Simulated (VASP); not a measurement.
# ScAl3N4 (P-1) in VASP: notebook, part 2 of 2

VASP 6.6.1. The steps go on from the part before.

### Step 4. Relaxation of cell and atoms, PBEsol

File INCAR:

```
SYSTEM = ScAl3N4
PREC = Accurate ; ENCUT = 600
EDIFF = 1E-7 ; ISMEAR = 0
SIGMA = 0.02 ; LREAL = .False.
LASPH = .True. ; NELM = 120
ALGO = Normal ; ISIF = 3
LWAVE = .False. ; LCHARG = .False.
GGA = PS ; IBRION = 2
NSW = 100 ; EDIFFG = -0.002
GGA_COMPAT = .False. ; NELMIN = 4
```

File KPOINTS:

```
Automatic mesh
0
Gamma
  4 4 2
  0 0 0
```

File POSCAR:

```
ScAl3N4
1.0
    5.0744201230     -2.9249737649     -0.0110795855
   -3.3887825321     -0.0302087032     -4.2225063602
    3.4295863218      5.9307296402      0.0073316536
Sc Al N
2 6 8
Direct
    0.3280969842      0.0025564505     -0.0048576394
    0.9219030158      0.4974435495      0.1298576394
    0.8278577541     -0.0063502772      0.2562944627
    0.3357933175      0.0054186560      0.5030561535
    0.8365844668      0.0004166242      0.7417047380
    0.4134155332      0.4995833758      0.3832952620
    0.9142066825      0.4945813440      0.6219438465
    0.4221422459      0.5063502772      0.8687055373
    0.5679351883      0.5124689251      0.1303743940
    0.0873220558      0.4934194590      0.3911434238
    0.5909116611      0.5034898476      0.6237911759
    0.0845576249      0.4909697170      0.8573588990
    0.6820648117     -0.0124689251     -0.0053743940
    0.1654423751      0.0090302830      0.2676411010
    0.6590883389     -0.0034898476      0.5012088241
    0.1626779442      0.0065805410      0.7338565762
```

Potentials or basis: VASP PAW PBE potentials, release 64 (Sc_sv, Al, N).

The run is started by

```bash
> cat potpaw_PBE.64/Sc_sv/POTCAR potpaw_PBE.64/Al/POTCAR potpaw_PBE.64/N/POTCAR > POTCAR
> mpirun -np 1 vasp_std > vasp.out
```

OUTCAR:

```text
SYSTEM = ScAl3N4
   PREC = Accurate
   ENCUT = 600
   EDIFF = 1E-7
   ISMEAR = 0
   LREAL = .False.
   LASPH = .True.
   NELM = 120
   ISIF = 3
   GGA = PS
   IBRION = 2
   NSW = 100
   EDIFFG = -0.002
   NELMIN = 4

 ion  position               nearest neighbor table
   1  0.328  0.003  0.995-  16 2.05  14 2.09  13 2.12   9 2.16  12 2.16   7 2.89   8 2.89   8 2.90
                             2 2.92   6 2.92   2 2.93   5 3.36   4 3.38
   2  0.922  0.497  0.130-  10 2.05  12 2.09   9 2.12  13 2.16  14 2.16   4 2.89   3 2.89   3 2.90
                             1 2.92   5 2.92   1 2.93   6 3.36   7 3.38
   3  0.828  0.994  0.256-  14 1.93  15 1.95  13 1.97   9 2.04  10 2.11   7 2.84   6 2.88   2 2.89
                             2 2.90   6 2.90   8 2.91   5 3.31   4 3.36
   4  0.336  0.005  0.503-  16 1.88  14 1.91  15 1.92  11 2.11  10 2.17   8 2.84   6 2.85   7 2.85
                             6 2.88   2 2.89   7 2.91   5 3.34   3 3.36   1 3.38
   5  0.837  0.000  0.742-  16 1.89  15 1.94  13 1.96  12 2.07  11 2.10   6 2.84   7 2.85   7 2.88
[... 382 lines left out ...]

 number of electron      79.9999998 magnetization

------------------------ aborting loop because EDIFF is reached ----------------------------------------
[... 95 lines left out ...]
--------------------------------------- Ionic step       12  -------------------------------------------

 number of electron      79.9999998 magnetization

 Free energy of the ion-electron system (eV)
  ---------------------------------------------------
  ext. energy  EPLUGINS =         0.00000000
  ---------------------------------------------------
  free energy    TOTEN  =      -130.11189837 eV

  energy without entropy =     -130.11189837  energy(sigma->0) =     -130.11189837

 E-fermi :   7.0186     XC(G=0): -11.3598

 val. band max:        6.9169467647   @ k =   0.0000   0.0000   0.0000
 cond. band min:       9.1391503769   @ k =   0.0000   0.2500   0.0000
 fundamental gap:      2.2222036123
 Fermi energy:         7.0186085773

 k-point     1 :       0.0000    0.0000    0.0000
  band No.  band energies     occupation
      1     -40.9079      2.00000
      2     -40.8228      2.00000
      3     -20.0835      2.00000
      4     -19.8477      2.00000
      5     -19.8010      2.00000
      6     -19.7766      2.00000
[... 1072 lines left out ...]
  FREE ENERGIE OF THE ION-ELECTRON SYSTEM (eV)
  ---------------------------------------------------
  free  energy   TOTEN  =      -130.1118983696 eV

  energy  without entropy=     -130.1118983696  energy(sigma->0) =     -130.11189837

 reached required accuracy - stopping structural energy minimisation
```

OSZICAR:

```text
N       E                     dE             d eps       ncg     rms          rms(c)
DAV:   1     0.112961571953E+04    0.11296E+04   -0.38100E+04  1960   0.179E+03
DAV:   2     0.967147391688E+02   -0.10329E+04   -0.10068E+04  2000   0.543E+02
[... 93 lines left out ...]
  11 F= -.13011190E+03 E0= -.13011190E+03  d E =-.539757E-05
       N       E                     dE             d eps       ncg     rms          rms(c)
DAV:   1    -0.130111898362E+03   -0.76202E-07   -0.10420E-05  2154   0.251E-02    0.113E-03
DAV:   2    -0.130111898376E+03   -0.13894E-07   -0.41106E-07  1869   0.480E-03    0.772E-04
DAV:   3    -0.130111898369E+03    0.73223E-08   -0.59758E-08  1087   0.252E-03    0.269E-04
DAV:   4    -0.130111898370E+03   -0.70304E-09   -0.29349E-08  1055   0.169E-03
  12 F= -.13011190E+03 E0= -.13011190E+03  d E =-.548874E-05
```

Wall time 50 min (1 thread of Oxide Virtual Turin-like, shared host); peak memory 0.43 GiB.

Results:

- Free energy: -130.1119 eV
- Relaxed volume: 10.61 Å³/atom
- Relaxed cell: a = 5.852 Å, b = 5.415 Å, c = 6.860 Å, α = 108.62°, β = 89.92°, γ = 122.52°
- Space group after relaxing (to 0.1 Å): P-1 (No. 2)
- Energy gained by relaxing: 0.0 meV/atom
- Ionic steps: 12
- Pressure after relaxing: 0.0 GPa
- Band gap on the k mesh: 2.22 eV (least direct gap 2.65 eV)

Step by step:
```tsv
step	energy change (eV)	largest force (eV/Å)	pressure (GPa)	volume (Å³)
1	0.0000	0.0688	0.17	169.58
2	-0.0004	0.0256	-0.18	169.86
3	-0.0005	0.0174	-0.09	169.78
4	-0.0006	0.0084	0.02	169.69
5	-0.0006	0.0090	0.03	169.68
6	-0.0007	0.0060	0.01	169.70
7	-0.0007	0.0122	-0.02	169.71
8	-0.0007	0.0092	-0.01	169.71
9	-0.0007	0.0041	0.00	169.70
10	-0.0007	0.0044	0.00	169.70
11	-0.0007	0.0020	0.00	169.70
12	-0.0007	0.0019	0.00	169.70
```

Final structure:
```yaml
crystal:
  lattice:
    - [5.06979, -2.92251, -0.01075]
    - [-3.38764, -0.03308, -4.22386]
    - [3.43378, 5.93845, 0.00702]
  atoms:
    - { symbol: Sc, position: [0.32790, 0.00243, 0.99508] }
    - { symbol: Sc, position: [0.92210, 0.49757, 0.12992] }
    - { symbol: Al, position: [0.82777, 0.99397, 0.25642] }
    - { symbol: Al, position: [0.33572, 0.00563, 0.50313] }
    - { symbol: Al, position: [0.83639, 0.00030, 0.74163] }
    - { symbol: Al, position: [0.41361, 0.49970, 0.38337] }
    - { symbol: Al, position: [0.91428, 0.49437, 0.62187] }
    - { symbol: Al, position: [0.42223, 0.50603, 0.86858] }
    - { symbol: N, position: [0.56760, 0.51299, 0.13054] }
    - { symbol: N, position: [0.08712, 0.49327, 0.39131] }
    - { symbol: N, position: [0.59099, 0.50373, 0.62385] }
    - { symbol: N, position: [0.08427, 0.49047, 0.85693] }
    - { symbol: N, position: [0.68240, 0.98701, 0.99446] }
    - { symbol: N, position: [0.16573, 0.00953, 0.26807] }
    - { symbol: N, position: [0.65901, 0.99627, 0.50115] }
    - { symbol: N, position: [0.16288, 0.00673, 0.73369] }
```

Caveat: the k points lie up to 0.49 Å⁻¹ apart in the final cell; the PAW data sets were made with another functional, which shifts forces and pressure a little.

### Step 5. The runs side by side

| task | cell | k mesh | smearing | gap on the mesh (eV) | pressure (GPa) | largest force (eV/Å) |
| --- | --- | --- | --- | --- | --- | --- |
| single point | a = 5.852, b = 5.413, c = 6.858 Å, angles 108.6, 89.9, 122.5°, 16 atoms, atomic positions A | 4 × 4 × 2 | gaussian 0.02 eV | 2.24 | 0.2 | 0.06 |
| single point | a = 5.580, b = 6.000, c = 6.443 Å, angles 105.6, 90.0, 117.7°, 16 atoms, atomic positions B | 4 × 4 × 4 | gaussian 0.1 eV | 2.22 | 7.9 | 4.44 |
| relaxation of cell and atoms | relaxed from a = 5.857, b = 5.414, c = 6.851 Å, angles 108.6, 89.9, 122.5°, 16 atoms, atomic positions C | 4 × 4 × 2 | gaussian 0.02 eV | 2.22 | 0.0 | - |

Alike in all rows: level PBEsol; potentials or basis VASP PAW PBE potentials, release 64 (Sc_sv, Al, N); no spin polarisation; cutoff (eV) 600.

Caveats: some runs use coarse meshes; the PAW data sets were made with another functional, which shifts forces and pressure a little; the stress differs along the axes, from -15 to 19 GPa (at least some runs).

Total energies depend on the potentials used, so only differences within one code and one set of settings carry meaning.
